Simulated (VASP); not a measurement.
HgPt, 2 atoms in the cell. Symmetry: Cm, No. 8, monoclinic system. Conventional cell: a = 4.202 Å, b = 4.202 Å, c = 3.825 Å, α = 90.00°, β = 90.00°, γ = 90.00°. Within 3.0 Å of Hg (site symmetry m) lie 5 Pt at 2.16 to 2.98 Å and 4 Hg at 2.97 Å. Pt (site symmetry m) has 5 Hg at 2.16 to 2.98 Å and 4 Pt at 2.97 Å within 3.0 Å.  This cell differs from its parent crystal: shortest bond scaled by 0.76.

```yaml
Program: VASP 6.6.1
Task: single point
Functional: LDA
Potentials_or_basis: VASP PAW LDA potentials, release 64 (Hg, Pt)
Cutoff: 520 eV
k_mesh: 10 × 10 × 8
Occupations: fermi-dirac, width 0.05 eV
Spin: no spin polarisation
Dipole_correction: no
Further_INCAR_settings: ALGO = Normal; EDIFF = 1e-06; NBANDS = 18
```

Potentials or basis: VASP PAW LDA potentials, release 64 (Hg, Pt).

The run is started by

```console
$ cat potpaw_LDA.64/Hg/POTCAR potpaw_LDA.64/Pt/POTCAR > POTCAR
$ mpirun -np 1 vasp_std > vasp.out
```

Hardware: 1 thread of Oxide Virtual Turin-like Processor (shared host).

Q: How long does it take, and how much memory?

A: It took 2.1 min on 1 thread of Oxide Virtual Turin-like Processor, on a shared host, peak memory 0.22 GiB. Counts: scf iterations 12, k points 227.
